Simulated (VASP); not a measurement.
# NaI (Fm-3m) in VASP: elastic constants with PBEsol+D3(BJ)

Aim: the elastic constants of NaI with PBEsol+D3(BJ).

Everything below comes from runs of VASP 6.6.1. Logs are shortened: lines on timing, memory, paths and dates and some standing lists are left out, and cuts for length are marked.

## Step 1: The cell of the first run

Symmetry: Fm-3m, No. 225, cubic system. The conventional cell has a = 6.473 Å, b = 6.473 Å, c = 6.473 Å, α = 90.00°, β = 90.00°, γ = 90.00°. Na (site symmetry m-3m) has 6 I at 3.24 Å within 4.3 Å. I (site symmetry m-3m) has 6 Na at 3.24 Å within 4.3 Å.

## Step 2: Elastic constants, PBEsol+D3(BJ)

Contents of INCAR:

```
SYSTEM = NaI
  PREC = Accurate
  ENCUT = 600
  EDIFF = 1E-8
  ISMEAR = 0
  SIGMA = 0.01
  LREAL = .FALSE.
  LASPH = .TRUE.
  NELM = 80
  ALGO = Normal
  ISIF = 3
  LWAVE = .FALSE.
  LCHARG = .FALSE.
  GGA = PS
  IVDW = 12
  NBANDS = 14
  IBRION = 6
  NFREE = 2
  POTIM = 0.015
  NSW = 1
```

Contents of KPOINTS:

```
Automatic mesh
0
G
  6 6 6
  0 0 0
```

Contents of POSCAR:

```
NaI
1.0
    4.5769610000      0.0000000000      0.0000000000
    2.2884805000      3.9637644981      0.0000000000
    2.2884805000      1.3212548327      3.7370730075
Na I
1 1
Direct
    0.0000000000      0.0000000000      0.0000000000
    0.5000000000      0.5000000000      0.5000000000
```

Potentials or basis: VASP PAW PBE potentials, release 64 (Na_pv, I).

Started as:

```
$ cat potpaw_PBE.64/Na_pv/POTCAR potpaw_PBE.64/I/POTCAR > POTCAR
$ mpirun -np 1 vasp_std > vasp.out
```

OUTCAR:

```text
SYSTEM = NaI
   PREC = Accurate
   ENCUT = 600
   EDIFF = 1E-8
   ISMEAR = 0
   LREAL = .FALSE.
   LASPH = .TRUE.
   NELM = 80
   ISIF = 3
   GGA = PS
   IVDW = 12
   IBRION = 6
   NFREE = 2
   POTIM = 0.015
   NSW = 1
 IVDW          = 12

 ion  position               nearest neighbor table
   1  0.000  0.000  0.000-
   2  0.500  0.500  0.500-

  LATTYP: Found a face centered cubic cell.
 ALAT       =     6.4728003206

  Lattice vectors:

 A1 = (   4.5769610000,   0.0000000000,   0.0000000000)
 A2 = (   2.2884805000,   3.9637644981,   0.0000000000)
 A3 = (   2.2884805000,   1.3212548327,   3.7370730075)

Analysis of symmetry for initial positions (statically):
=====================================================================
 Subroutine PRICEL returns:
 Original cell was already a primitive cell.

 Routine SETGRP: Setting up the symmetry group for a
 face centered cubic supercell.

 Subroutine GETGRP returns: Found 48 space group operations
 (whereof 48 operations were pure point group operations)
 out of a pool of 48 trial point group operations.

The static configuration has the point symmetry O_h .

Analysis of symmetry for dynamics (positions and initial velocities):
=====================================================================
 Subroutine PRICEL returns:
 Original cell was already a primitive cell.

 Routine SETGRP: Setting up the symmetry group for a
 face centered cubic supercell.

 Subroutine GETGRP returns: Found 48 space group operations
 (whereof 48 operations were pure point group operations)
 out of a pool of 48 trial point group operations.

The dynamic configuration has the point symmetry O_h .

 Subroutine INISYM returns: Found 48 space group operations
 (whereof 48 operations are pure point group operations),
 and found     1 'primitive' translations

----------------------------------------------------------------------------------------

                                     Primitive cell

  volume of cell :      67.7980

  direct lattice vectors                    reciprocal lattice vectors
     4.576961000  0.000000000  0.000000000     0.218485585 -0.126142711 -0.089196366
     2.288480500  3.963764498  0.000000000     0.000000000  0.252285422 -0.089196366
     2.288480500  1.321254833  3.737073007     0.000000000  0.000000000  0.267589099

  length of vectors
     4.576961000  4.576961000  4.576961000     0.267589099  0.267589099  0.267589099

  position of ions in fractional coordinates (direct lattice)
     0.000000000  0.000000000  0.000000000
     0.500000000  0.500000000  0.500000000

  ion indices of the primitive-cell ions
   primitive index   ion index
                 1           1
                 2           2

----------------------------------------------------------------------------------------

 KPOINTS: Automatic mesh

Automatic generation of k-mesh.
 Grid dimensions read from file:
 generate k-points for:    6    6    6

 Generating k-lattice:

  Cartesian coordinates                     Fractional coordinates (reciprocal lattice)
     0.036414264 -0.021023785 -0.014866061     0.166666667  0.000000000  0.000000000
     0.000000000  0.042047570 -0.014866061     0.000000000  0.166666667 -0.000000000
     0.000000000  0.000000000  0.044598183     0.000000000  0.000000000  0.166666667

  Length of vectors
     0.044598183  0.044598183  0.044598183

  Shift w.r.t. Gamma in fractional coordinates (k-lattice)
     0.000000000  0.000000000  0.000000000

 Subroutine IBZKPT returns following result:
 ===========================================

 Found     16 irreducible k-points:
[... 71 lines left out ...]
  energy-cutoff  :      600.00
  volume of cell :       67.80
 maximum number of plane-waves:      2285
 NGX is ok and might be reduce to    40
   NGX = 19   NGY = 19   NGZ = 19

--------------------------------------- Ionic step        1  -------------------------------------------

 number of electron      13.9999994 magnetization

 Free energy of the ion-electron system (eV)
  ---------------------------------------------------
  ext. energy  EPLUGINS =         0.00000000
  ---------------------------------------------------
  free energy    TOTEN  =        -5.66677408 eV

  energy without entropy =       -5.66677408  energy(sigma->0) =       -5.66677408

------------------------ aborting loop because EDIFF is reached ----------------------------------------

 Edisp (eV)   -0.49012

 E8    (eV) :    -0.3357
[... 105 lines left out ...]
  FREE ENERGIE OF THE ION-ELECTRON SYSTEM (eV)
  ---------------------------------------------------
  free  energy   TOTEN  =        -6.1661685431 eV

  energy  without entropy=       -6.1661685431  energy(sigma->0) =       -6.16616854

[... ionic steps 4 to 14 ...]

--------------------------------------- Ionic step       15  -------------------------------------------

 number of electron      13.9999998 magnetization

------------------------ aborting loop because EDIFF is reached ----------------------------------------
[... 75 lines left out ...]
--------------------------------------- Ionic step       17  -------------------------------------------

 number of electron      13.9999994 magnetization

 Free energy of the ion-electron system (eV)
  ---------------------------------------------------
  ext. energy  EPLUGINS =         0.00000000
  ---------------------------------------------------
  free energy    TOTEN  =        -5.66667883 eV

  energy without entropy =       -5.66667883  energy(sigma->0) =       -5.66667883

 E-fermi :   0.8497     XC(G=0):  -7.8447

 val. band max:        0.7177030636   @ k =   0.0000   0.0000   0.0000
 cond. band min:       4.2236739631   @ k =   0.0000   0.0000   0.0000
 fundamental gap:      3.5059708995
 Fermi energy:         0.8497414503

 k-point     1 :       0.0000    0.0000    0.0000
  band No.  band energies     occupation
      1     -21.5278      2.00000
      2     -21.5278      2.00000
      3     -21.5278      2.00000
      4     -10.3391      2.00000
      5       0.7176      2.00000
      6       0.7177      2.00000
      7       0.7177      2.00000
      8       4.2237      0.00000
      9       8.5632      0.00000
     10       8.5633      0.00000
     11       8.5634      0.00000
     12      10.4343      0.00000
     13      10.4345      0.00000
     14      10.9539      0.00000
[... 377 lines left out ...]
      1     -21.5326      2.00000
      2     -21.5289      2.00000
      3     -21.5285      2.00000
      4     -10.0041      2.00000
      5      -1.2981      2.00000
      6       0.0348      2.00000
      7       0.3020      2.00000
      8       6.2495      0.00000
      9       7.3452      0.00000
     10       8.6767      0.00000
     11       8.8878      0.00000
     12      11.2963      0.00000
     13      12.3762      0.00000
     14      12.9397      0.00000

 [... further k-points ...]

------------------------ aborting loop because EDIFF is reached ----------------------------------------

 Edisp (eV)   -0.49012

 E8    (eV) :    -0.3357
[... 25 lines left out ...]
  FREE ENERGIE OF THE ION-ELECTRON SYSTEM (eV)
  ---------------------------------------------------
  free  energy   TOTEN  =        -6.1567970999 eV

  energy  without entropy=       -6.1567970999  energy(sigma->0) =       -6.15679710

 INTERNAL STRAIN TENSORS FROM STRAINED CELLS
 ============================================

 INTERNAL STRAIN TENSOR FOR ION    1 for displacements in x,y,z  (eV/Angst):
          X           Y           Z          XY          YZ          ZX
  --------------------------------------------------------------------------------
  x     0.00000    -0.00000    -0.00000    -0.00000     0.00000     0.00000
  y     0.00000    -0.00000     0.00000    -0.00000     0.00000    -0.00000
  z     0.00000     0.00000     0.00000     0.00000     0.00000     0.00000

 INTERNAL STRAIN TENSORS FROM DISPLACED ATOMS
 ============================================

 INTERNAL STRAIN TENSOR FOR ION    1 for displacements in x,y,z  (eV/Angst):
          X           Y           Z          XY          YZ          ZX
  --------------------------------------------------------------------------------
  x     0.00000     0.00000     0.00000     0.00000     0.00000     0.00000
  y     0.00000     0.00000     0.00000     0.00000     0.00000     0.00000
  z     0.00000     0.00000     0.00000     0.00000     0.00000     0.00000

 INTERNAL STRAIN TENSOR FOR ION    2 for displacements in x,y,z  (eV/Angst):
          X           Y           Z          XY          YZ          ZX
  --------------------------------------------------------------------------------
  x     0.00000     0.00000     0.00000     0.00000     0.00000     0.00000
  y     0.00000     0.00000     0.00000     0.00000     0.00000     0.00000
  z     0.00000     0.00000     0.00000     0.00000     0.00000     0.00000

 Eigenvectors and eigenvalues of the dynamical matrix
 ----------------------------------------------------

   1 f  =    3.237596 THz    20.342418 2PiTHz  107.994590 cm-1    13.389617 meV
             X         Y         Z           dx          dy          dz
      0.000000  0.000000  0.000000     0.919356    0.000000   -0.000000
      4.576961  2.642510  1.868537    -0.393427   -0.000000    0.000000
[... 21 lines left out ...]
   6 f/i=    0.006320 THz     0.039709 2PiTHz    0.210809 cm-1     0.026137 meV
             X         Y         Z           dx          dy          dz
      0.000000  0.000000  0.000000     0.024116   -0.392687   -0.000000
      4.576961  2.642510  1.868537     0.056354   -0.917627    0.000000

--------------------------------------------------------------------------------------------------------

 ELASTIC MODULI CONTR FROM IONIC RELAXATION (kBar)
 Direction    XX          YY          ZZ          XY          YZ          ZX
 --------------------------------------------------------------------------------
 XX           0.0000      0.0000      0.0000      0.0000      0.0000      0.0000
 YY           0.0000      0.0000      0.0000      0.0000      0.0000      0.0000
 ZZ           0.0000      0.0000      0.0000      0.0000      0.0000      0.0000
 XY           0.0000      0.0000      0.0000      0.0000      0.0000      0.0000
 YZ           0.0000      0.0000      0.0000      0.0000      0.0000      0.0000
 ZX           0.0000      0.0000      0.0000      0.0000      0.0000      0.0000
 --------------------------------------------------------------------------------

 TOTAL ELASTIC MODULI (kBar)
 Direction    XX          YY          ZZ          XY          YZ          ZX
 --------------------------------------------------------------------------------
 XX         245.5609     78.4274     94.8944     -0.0000    -23.2879      0.0000
 YY          78.4274    245.5609     94.8944      0.0000     23.2879      0.0000
 ZZ          94.8944     94.8944    229.0939      0.0000     -0.0000      0.0000
 XY           0.0000      0.0000      0.0000     83.5668      0.0000    -23.2879
 YZ         -23.2879     23.2879      0.0000      0.0000    100.0338      0.0000
 ZX           0.0000      0.0000      0.0000    -23.2879      0.0000    100.0338
 --------------------------------------------------------------------------------
```

It took 16 min on 1 thread of AMD EPYC 7R13 (Zen 3), shared host; peak memory 0.39 GiB.

What came out:

| Quantity | Value |
| --- | --- |
| Voigt bulk modulus | 12 GPa |
| Highest phonon frequency at Γ, LO-TO splitting left out | 108 cm⁻¹ |
| Dispersion energy per atom | -0.245 eV |

Phonon frequencies in cm⁻¹ (negative: imaginary):
```
              q point        frequencies
(0.000, 0.000, 0.000)  0 0 0 108 108 108
```

Elastic tensor in Voigt notation (GPa, in the Cartesian axes of the cell as first typed):
```
23  6  8 -2  0  0
 6 23  8  2  0  0
 8  8 21  0  0  0
-2  2  0 10  0  0
 0  0  0  0 10 -2
 0  0  0  0 -2  8
```

Clamped-ion elastic tensor (GPa):
```
23  6  8 -2  0  0
 6 23  8  2  0  0
 8  8 21  0  0  0
-2  2  0 10  0  0
 0  0  0  0 10 -2
 0  0  0  0 -2  8
```

Pressure term: the cell is under a tension of 1.6 GPa (a pressure of −1.6 GPa), the mean of the first three numbers on OUTCAR's first "in kB" line. With IBRION = 6, VASP's tables follow a convention in which the nine constants of the upper-left block (C11, C12, …, C33) lack the cell's pressure, while stability, moduli and sound speeds follow from the slopes of stress against strain, which include it. So 1.6 GPa was taken from those nine, and the others, such as C44, are unchanged. That makes C11 23 GPa in place of 25, and the Voigt bulk modulus 12 GPa in place of 14. The table in the OUTCAR excerpt is as VASP printed it.

Caveat: the cell is under stress, which shifts elastic constants; the PAW data sets were made with another functional, which shifts forces and pressure a little; spin-orbit coupling is left out, which moves the levels of the heavy elements.
